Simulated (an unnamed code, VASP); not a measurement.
# MgPd: VASP beside the unnamed code

```
CELL_PARAMETERS angstrom
3.16000 0.00000 0.00000
0.00000 3.16000 0.00000
0.00000 0.00000 3.16000
ATOMIC_POSITIONS crystal
Mg 0.03012 0.07607 0.00692
Pd 0.48505 0.53034 0.49262
```

Alike in both runs: task single point; functional LDA; k mesh 6 × 6 × 6; no spin polarisation.

```csv
,VASP,unnamed code
version,VASP 6.6.1,unnamed code
potentials or method,"VASP PAW LDA potentials, release 64 (Mg, Pd), cutoff 520 eV","plane waves, PAW"
occupations,"fermi-dirac, width 0.1 eV",fermi-dirac
valence electrons in the cell,12,28
```

The unnamed code gave:

- pressure (GPa): -3.6
- traceless stress, the component that is largest in VASP (GPa): 1.34
- rms of the force components (eV/Å): 0.493

**Question.** What did VASP give for the same quantities?

**Answer.** Pressure (GPa): -3.9; traceless stress, the component that is largest in VASP (GPa): 1.35; rms of the force components (eV/Å): 0.498.

LDA's correlation is that of Perdew and Zunger in VASP and of Perdew and Wang (1992) in the unnamed code. Atom by atom the forces differ by 0.004 eV/Å (rms over components). VASP's potentials hold 12 valence electrons a cell and the unnamed code's 28, so a difference there can come from the potentials and not from the codes. The unnamed code's warnings: stress scf threshold loose.
